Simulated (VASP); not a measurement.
# PdS2 in VASP: a series of runs, part 2 of 2

VASP 6.6.1.

## (3) Single point, r2SCAN

File POSCAR:

```
PdS2
1.0
    3.5132980557      0.0000000000      0.0000000000
   -1.7566490279      3.0426053673      0.0000000000
    0.0000000000      0.0000000000     29.7412674448
Pd S
1 2
Direct
    0.0000000000      0.0000000000      0.3026098339
    0.3333333333      0.6666666667      0.3448168276
    0.6666666667      0.3333333333      0.2604028402
```

File INCAR.step1:

```
PREC = Accurate ; ENCUT = 440
ISMEAR = 0 ; SIGMA = 0.01
LREAL = F ; LASPH = T
NELM = 120 ; LDIPOL = T
IDIPOL = 3 ; DIPOL = 0.5 0.5 0.303
NBANDS = 18 ; GGA = PE
ALGO = Normal ; EDIFF = 1E-5
LWAVE = T ; LCHARG = F
GGA_COMPAT = F ; NELMDL = -8
```

File INCAR.step2:

```
PREC = Accurate ; ENCUT = 440
EDIFF = 1E-6 ; ISMEAR = 0
SIGMA = 0.01 ; LREAL = F
LASPH = T ; NELM = 120
ALGO = Normal ; ISIF = 2
LWAVE = F ; LCHARG = F
LDIPOL = T ; IDIPOL = 3
DIPOL = 0.5 0.5 0.303 ; METAGGA = R2SCAN
LMIXTAU = T ; NBANDS = 18
ISTART = 1 ; GGA_COMPAT = F
```

File KPOINTS:

```
regular mesh
0
Gamma
  12 12 1
```

Potentials or basis: VASP PAW PBE potentials, release 64 (Pd, S).

Command:

```bash
> cat potpaw_PBE.64/Pd/POTCAR potpaw_PBE.64/S/POTCAR > POTCAR
> cp INCAR.step1 INCAR
> mpirun -np 1 vasp_std > vasp.out
> cp INCAR.step2 INCAR
> mpirun -np 1 vasp_std > vasp.out
```

OUTCAR:

```text
PREC = Accurate
   ENCUT = 440
   EDIFF = 1E-6
   ISMEAR = 0
   LREAL = F
   LASPH = T
   NELM = 120
   ISIF = 2
   METAGGA = R2SCAN
   ISTART = 1

 ion  position               nearest neighbor table
   1  0.000  0.000  0.303-   2 2.39   3 2.39   3 2.39   2 2.39   3 2.39   2 2.39
   2  0.333  0.667  0.345-   1 2.39   1 2.39   1 2.39
   3  0.667  0.333  0.260-   1 2.39   1 2.39   1 2.39

  LATTYP: Found a hexagonal cell.
 ALAT       =     3.5132980557
 C/A-ratio  =     8.4653413896

  Lattice vectors:

 A1 = (   3.5132980557,   0.0000000000,   0.0000000000)
 A2 = (  -1.7566490279,   3.0426053673,   0.0000000000)
 A3 = (   0.0000000000,   0.0000000000,  29.7412674448)

Analysis of symmetry for initial positions (statically):
=====================================================================
 Subroutine PRICEL returns:
 Original cell was already a primitive cell.

 Routine SETGRP: Setting up the symmetry group for a
 hexagonal supercell.

 Subroutine GETGRP returns: Found 12 space group operations
 (whereof  6 operations were pure point group operations)
 out of a pool of 24 trial point group operations.

[... 165 lines left out ...]
 cond. band min:      -3.1240593572   @ k =   0.2500  -0.0000   0.0000
 fundamental gap:      1.3938105307
 Fermi energy:        -4.4234120380

 k-point     1 :       0.0000    0.0000    0.0000
  band No.  band energies     occupation
      1     -18.6576      2.00000
      2     -16.8118      2.00000
      3      -9.8833      2.00000
      4      -9.8833      2.00000
      5      -9.7288      2.00000
      6      -7.7013      2.00000
[... 376 lines left out ...]
      5      -9.0445      2.00000
      6      -8.1382      2.00000
[... 10 lines left out ...]
     17       5.8502      0.00000
     18       6.1299      0.00000

------------------------ aborting loop because EDIFF is reached ----------------------------------------

 vacuum level on the upper side and lower side of the slab       (xc-potential included)         0.009         0.016

  FORCE on cell =-STRESS in cart. coord.  units (eV):
  Direction    XX          YY          ZZ          XY          YZ          ZX
  --------------------------------------------------------------------------------------
  -------------------------------------------------------------------------------------
  Total       -0.0592065     -0.0592065     -0.0577877      0.0000000      0.0000000     -0.0000000
  in kB       -0.2983733     -0.2983733     -0.2912231      0.0000000      0.0000000     -0.0000000
  external PRESSURE =      -0.2959899 kB  Pullay stress =       0.0000000 kB

 VOLUME and BASIS-vectors are now :
 -----------------------------------------------------------------------------
  energy-cutoff  :      440.00
  volume of cell :      317.92
      direct lattice vectors                 reciprocal lattice vectors
     3.513298056  0.000000000  0.000000000     0.284632839  0.164332846  0.000000000
    -1.756649028  3.042605367  0.000000000     0.000000000  0.328665692  0.000000000
     0.000000000  0.000000000 29.741267445     0.000000000  0.000000000  0.033623315

 POSITION                                       TOTAL-FORCE (eV/Angst)
 -----------------------------------------------------------------------------------
      0.00000      0.00000      9.00000         0.000000      0.000000     -0.000000
     -0.00000      2.02840     10.25529         0.000000      0.000000     -0.011880
      1.75665      1.01420      7.74471        -0.000000      0.000000      0.011880
 -----------------------------------------------------------------------------------
    total drift:                                0.000000      0.000001      0.000025

  FREE ENERGIE OF THE ION-ELECTRON SYSTEM (eV)
  ---------------------------------------------------
  free  energy   TOTEN  =       -39.6445476686 eV

  energy  without entropy=      -39.6445476686  energy(sigma->0) =      -39.64454767

 vacuum level on the upper side and lower side of the slab         2.050         2.059
```

OUTCAR.step1:

```text
PREC = Accurate
   ENCUT = 440
   ISMEAR = 0
   LREAL = F
   LASPH = T
   NELM = 120
   GGA = PE
[... 624 lines left out ...]
     -0.00000      2.02840     10.25529        -0.000000      0.000000      0.061104
      1.75665      1.01420      7.74471         0.000000     -0.000000     -0.061104
 -----------------------------------------------------------------------------------
    total drift:                               -0.000000      0.000000     -0.000101

  FREE ENERGIE OF THE ION-ELECTRON SYSTEM (eV)
  ---------------------------------------------------
  free  energy   TOTEN  =       -13.9791726170 eV

  energy  without entropy=      -13.9791726170  energy(sigma->0) =      -13.97917262

 vacuum level on the upper side and lower side of the slab         1.681         1.680
```

Wall time 8.2 min (1 thread of Intel Xeon (Emerald Rapids), shared host); peak memory 0.42 GiB.

What came out:

```yaml
Free_energy: -39.6445 eV
Largest_force: 0.012 eV/Å
Band_gap_on_the_k_mesh: 1.39 eV (least direct gap 1.69 eV)
```

Forces in eV/Å, atoms in the order of the input:
```
Pd   0.000  0.000  0.000
S    0.000  0.000 -0.012
S    0.000  0.000  0.012
```

Levels at points of the mesh, in eV from the valence-band top:
```csv
k point,band 9,band 10,band 11,band 12,band 13,band 14
"(0.00, 0.00, 0.00)",-0.63,0.00,0.00,2.74,2.74,6.34
"(0.50, 0.00, 0.00)",-1.82,-1.74,-1.40,2.28,2.51,6.77
```

Caveat: the PAW data sets were made with another functional, which shifts forces and pressure a little.
